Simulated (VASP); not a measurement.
Write the native input for VASP 6.6.1 that does the following.

* Task: single point
* Functional: PBE
* Potentials or basis: VASP PAW PBE potentials, release 64 (Pr, F)
* Cutoff: 800 eV
* k mesh: 8 × 8 × 8
* Occupations: gaussian, width 0.1 eV
* Spin: no spin polarisation
* Dipole correction: no
* Second try: not_converged
* Further INCAR settings: ALGO = All; EDIFF = 1e-06; NBANDS = 32

The structure of Pr2F3 lies in POSCAR:

```
Pr2F3
1.0
    4.7883363833      0.0000000000      0.0000000000
    0.0000000000      4.7883363833      0.0000000000
    0.0000000000      0.0000000000      4.7883363833
Pr F
2 3
Direct
    0.5000000000      0.5000000000      0.5000000000
    0.0000000000      0.0000000000      0.0000000000
    0.5000000000      0.0000000000      0.0000000000
    0.0000000000      0.5000000000      0.0000000000
    0.0000000000      0.0000000000      0.5000000000
```

The cell was generated, and may not be a known phase.

These files were run (other wordings do the same):

INCAR

```
SYSTEM = Pr2F3
PREC = Accurate
ENCUT = 800
EDIFF = 1E-6
ISMEAR = 0
SIGMA = 0.1
LREAL = .False.
LASPH = .True.
NELM = 300
ALGO = All
ISIF = 2
LWAVE = .False.
LCHARG = .True.
GGA = PE
LVHAR = .True.
NBANDS = 32
GGA_COMPAT = .False.
LMAXMIX = 6
ISEARCH = 1
KPAR = 4
```

KPOINTS

```
Automatic mesh
0
Gamma
  8 8 8
  0 0 0
```

Potentials or basis: VASP PAW PBE potentials, release 64 (Pr, F).

Run with:

```bash
$ cat potpaw_PBE.64/Pr/POTCAR potpaw_PBE.64/F/POTCAR > POTCAR
$ mpirun -np 4 vasp_std > vasp.out
```

It gave:

```json
{
 "Pressure": "-1.0 GPa",
 "Band gap on the k mesh": "zero (an odd number of electrons rules out a gap without spin polarisation)"
}
```

Caveat: spin-orbit coupling is left out, which moves the levels of the heavy elements; an odd number of electrons without spin polarisation forces a metal; a magnetic or distorted state may lie lower; the run has no spin polarisation; semilocal functionals describe open f shells poorly, which spoils levels, moments and volumes.

Wall time 17 min on 4 MPI ranks on Intel(R) Xeon(R) Platinum 8488C (Sapphire Rapids), with other jobs on the host, peak memory 0.66 GiB a rank.
